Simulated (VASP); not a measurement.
# SnTe (Fm-3m) in VASP: phonons with PBE+D3(BJ)

Aim: the phonons of SnTe with PBE+D3(BJ).

Everything below comes from runs of VASP 6.6.1. Logs are shortened: lines on timing, memory, paths and dates and some standing lists are left out, and cuts for length are marked.

## Step 1: The cell of the first run

Symmetry: Fm-3m, No. 225, cubic system. The conventional cell has a = 6.302 Å, b = 6.302 Å, c = 6.302 Å, α = 90.00°, β = 90.00°, γ = 90.00°. Sn (site symmetry m-3m) has 6 Te at 3.15 Å within 4.1 Å. Te (site symmetry m-3m) has 6 Sn at 3.15 Å within 4.1 Å.

## Step 2: Phonons, PBE+D3(BJ)

The input, INCAR:

```
PREC = Accurate
ENCUT = 500
EDIFF = 1E-8
ISMEAR = 0
SIGMA = 0.01
LREAL = False
LASPH = True
NELM = 120
ALGO = Normal
ISIF = 2
LWAVE = False
LCHARG = True
GGA = PE
IVDW = 12
NBANDS = 17
IBRION = 6
NFREE = 2
POTIM = 0.015
NSW = 1
GGA_COMPAT = False
```

The input, KPOINTS:

```
regular mesh
0
Gamma
  6 6 6
```

The input, POSCAR:

```
SnTe
1.0
    0.0000000000      3.1508500000      3.1508500000
    3.1508500000      0.0000000000      3.1508500000
    3.1508500000      3.1508500000      0.0000000000
Sn Te
1 1
Direct
    0.0000000000      0.0000000000      0.0000000000
    0.5000000000      0.5000000000      0.5000000000
```

Potentials or basis: VASP PAW PBE potentials, release 64 (Sn_d, Te).

Run with:

```console
cat potpaw_PBE.64/Sn_d/POTCAR potpaw_PBE.64/Te/POTCAR > POTCAR
mpirun -np 1 vasp_std > vasp.out
```

OUTCAR:

```text
PREC = Accurate
   ENCUT = 500
   EDIFF = 1E-8
   ISMEAR = 0
   LREAL = False
   LASPH = True
   NELM = 120
   ISIF = 2
   GGA = PE
   IVDW = 12
   IBRION = 6
   NFREE = 2
   POTIM = 0.015
   NSW = 1
 IVDW          = 12

 ion  position               nearest neighbor table
   1  0.000  0.000  0.000-   2 3.15   2 3.15   2 3.15   2 3.15   2 3.15   2 3.15
   2  0.500  0.500  0.500-   1 3.15   1 3.15   1 3.15   1 3.15   1 3.15   1 3.15

  LATTYP: Found a face centered cubic cell.
 ALAT       =     6.3017000000

  Lattice vectors:

 A1 = (   0.0000000000,   3.1508500000,   3.1508500000)
 A2 = (   3.1508500000,   0.0000000000,   3.1508500000)
 A3 = (   3.1508500000,   3.1508500000,   0.0000000000)

Analysis of symmetry for initial positions (statically):
=====================================================================
 Subroutine PRICEL returns:
 Original cell was already a primitive cell.

 Routine SETGRP: Setting up the symmetry group for a
 face centered cubic supercell.

 Subroutine GETGRP returns: Found 48 space group operations
 (whereof 48 operations were pure point group operations)
 out of a pool of 48 trial point group operations.

The static configuration has the point symmetry O_h .

Analysis of symmetry for dynamics (positions and initial velocities):
=====================================================================
 Subroutine PRICEL returns:
 Original cell was already a primitive cell.

 Routine SETGRP: Setting up the symmetry group for a
 face centered cubic supercell.

 Subroutine GETGRP returns: Found 48 space group operations
 (whereof 48 operations were pure point group operations)
 out of a pool of 48 trial point group operations.

The dynamic configuration has the point symmetry O_h .

 Subroutine INISYM returns: Found 48 space group operations
 (whereof 48 operations are pure point group operations),
 and found     1 'primitive' translations

----------------------------------------------------------------------------------------

                                     Primitive cell

  volume of cell :      62.5624

  direct lattice vectors                    reciprocal lattice vectors
     0.000000000  3.150850000  3.150850000    -0.158687338  0.158687338  0.158687338
[... 112 lines left out ...]
  volume of cell :       62.56
 maximum number of plane-waves:      1639
   NGX = 17   NGY = 17   NGZ = 17

--------------------------------------- Ionic step        1  -------------------------------------------

 number of electron      20.0000011 magnetization

 Free energy of the ion-electron system (eV)
  ---------------------------------------------------
  ext. energy  EPLUGINS =         0.00000000
  ---------------------------------------------------
  free energy    TOTEN  =        -7.54236858 eV

  energy without entropy =       -7.54236858  energy(sigma->0) =       -7.54236858

------------------------ aborting loop because EDIFF is reached ----------------------------------------

 Edisp (eV)   -0.80183

 E8    (eV) :    -0.3779
[... 151 lines left out ...]
--------------------------------------- Ionic step        5  -------------------------------------------

 number of electron      20.0000011 magnetization

 Free energy of the ion-electron system (eV)
  ---------------------------------------------------
  ext. energy  EPLUGINS =         0.00000000
  ---------------------------------------------------
  free energy    TOTEN  =        -7.54246094 eV

  energy without entropy =       -7.54246094  energy(sigma->0) =       -7.54246094

 E-fermi :   7.0128     XC(G=0):  -9.4996

 val. band max:        6.9606446985   @ k =   0.5000   0.0000   0.0000
 cond. band min:       7.0632839330   @ k =   0.5000   0.0000   0.0000
 fundamental gap:      0.1026392346
 Fermi energy:         7.0128044622

 k-point     1 :       0.0000    0.0000    0.0000
  band No.  band energies     occupation
      1     -14.9629      2.00000
      2     -14.9629      2.00000
      3     -14.9567      2.00000
      4     -14.9567      2.00000
      5     -14.9567      2.00000
      6      -5.8516      2.00000
[... 457 lines left out ...]
      4     -14.9503      2.00000
      5     -14.9484      2.00000
      6      -4.2865      2.00000
[... 9 lines left out ...]
     16      14.5998      0.00000
     17      16.9120      0.00000

 [... further k-points ...]

------------------------ aborting loop because EDIFF is reached ----------------------------------------

 Edisp (eV)   -0.80183

 E8    (eV) :    -0.3779
[... 25 lines left out ...]
  FREE ENERGIE OF THE ION-ELECTRON SYSTEM (eV)
  ---------------------------------------------------
  free  energy   TOTEN  =        -8.3442950872 eV

  energy  without entropy=       -8.3442950872  energy(sigma->0) =       -8.34429509

 INTERNAL STRAIN TENSORS FROM DISPLACED ATOMS
 ============================================

 INTERNAL STRAIN TENSOR FOR ION    1 for displacements in x,y,z  (eV/Angst):
          X           Y           Z          XY          YZ          ZX
  --------------------------------------------------------------------------------
  x     0.00000     0.00000     0.00000     0.00000     0.00000     0.00000
  y     0.00000     0.00000     0.00000     0.00000     0.00000     0.00000
  z     0.00000     0.00000     0.00000     0.00000     0.00000     0.00000

 INTERNAL STRAIN TENSOR FOR ION    2 for displacements in x,y,z  (eV/Angst):
          X           Y           Z          XY          YZ          ZX
  --------------------------------------------------------------------------------
  x     0.00000     0.00000     0.00000     0.00000     0.00000     0.00000
  y     0.00000     0.00000     0.00000     0.00000     0.00000     0.00000
  z     0.00000     0.00000     0.00000     0.00000     0.00000     0.00000

 Eigenvectors and eigenvalues of the dynamical matrix
 ----------------------------------------------------

   1 f  =    0.013164 THz     0.082710 2PiTHz    0.439096 cm-1     0.054441 meV
             X         Y         Z           dx          dy          dz
      0.000000  0.000000  0.000000    -0.434838    0.508654   -0.203941
      3.150850  3.150850  3.150850    -0.444152    0.519549   -0.208309
[... 21 lines left out ...]
   6 f/i=    1.765767 THz    11.094643 2PiTHz   58.899655 cm-1     7.302623 meV
             X         Y         Z           dx          dy          dz
      0.000000  0.000000  0.000000     0.000000    0.000000   -0.714559
      3.150850  3.150850  3.150850     0.000000    0.000000    0.699575

 ELASTIC MODULI CONTR FROM IONIC RELAXATION (kBar)
 Direction    XX          YY          ZZ          XY          YZ          ZX
 --------------------------------------------------------------------------------
 XX           0.0000      0.0000      0.0000      0.0000      0.0000      0.0000
 YY           0.0000      0.0000      0.0000      0.0000      0.0000      0.0000
 ZZ           0.0000      0.0000      0.0000      0.0000      0.0000      0.0000
 XY           0.0000      0.0000      0.0000      0.0000      0.0000      0.0000
 YZ           0.0000      0.0000      0.0000      0.0000      0.0000      0.0000
 ZX           0.0000      0.0000      0.0000      0.0000      0.0000      0.0000
 --------------------------------------------------------------------------------
```

OSZICAR:

```text
N       E                     dE             d eps       ncg     rms          rms(c)
DAV:   1     0.122383175116E+03    0.12238E+03   -0.90624E+03   545   0.132E+03
DAV:   2     0.293700752195E+01   -0.11945E+03   -0.11693E+03   602   0.321E+02
DAV:   3    -0.728183633203E+01   -0.10219E+02   -0.10125E+02   667   0.846E+01
[... 51 lines left out ...]
DAV:   4    -0.754246080075E+01   -0.28656E-05   -0.28825E-05  1260   0.249E-02    0.190E-02
DAV:   5    -0.754246092770E+01   -0.12695E-06   -0.31501E-06  1181   0.979E-03    0.902E-03
DAV:   6    -0.754246095062E+01   -0.22927E-07   -0.32012E-07  1307   0.307E-03    0.484E-03
DAV:   7    -0.754246093648E+01    0.14145E-07   -0.25746E-08  1115   0.986E-04    0.146E-03
DAV:   8    -0.754246093529E+01    0.11869E-08   -0.24443E-09   662   0.377E-04
   5 F= -.83442951E+01 E0= -.83442951E+01  d E =-.105602E-14
```

stdout:

```text
POSCAR found type information on POSCAR SnTe
 POSCAR found :  2 types and       2 ions
 scaLAPACK will be used
 LDA part: xc-table for (Slater+PW92), standard interpolation
 POSCAR, INCAR and KPOINTS ok, starting setup
 FFT: planning ... GRIDC
 FFT: planning ... GRID_SOFT
 FFT: planning ... GRID
 WAVECAR not read
 entering main loop
 Found     2 degrees of freedom:
 Finite differences POTIM= 0.01500 DOF=   2
 bond charge predicted
 Finite differences progress:
 bond charge predicted
 Finite differences progress:
 bond charge predicted
 Finite differences progress:
 bond charge predicted
 Finite differences progress:
```

It used 60 s of CPU time on 1 thread of Intel Xeon 8481C, on a shared host.

Results:

```
Highest phonon frequency at Γ, LO-TO splitting left out : 0 cm⁻¹
Most unstable mode                                      : 59i cm⁻¹
Dispersion energy per atom                              : -0.401 eV
```

Phonon frequencies in cm⁻¹ (negative: imaginary):
```csv
q point,frequencies
"(0.000, 0.000, 0.000)",-59 -59 -59 0 0 0
```

Caveat: some modes are imaginary; spin-orbit coupling is left out, which moves the levels of the heavy elements.
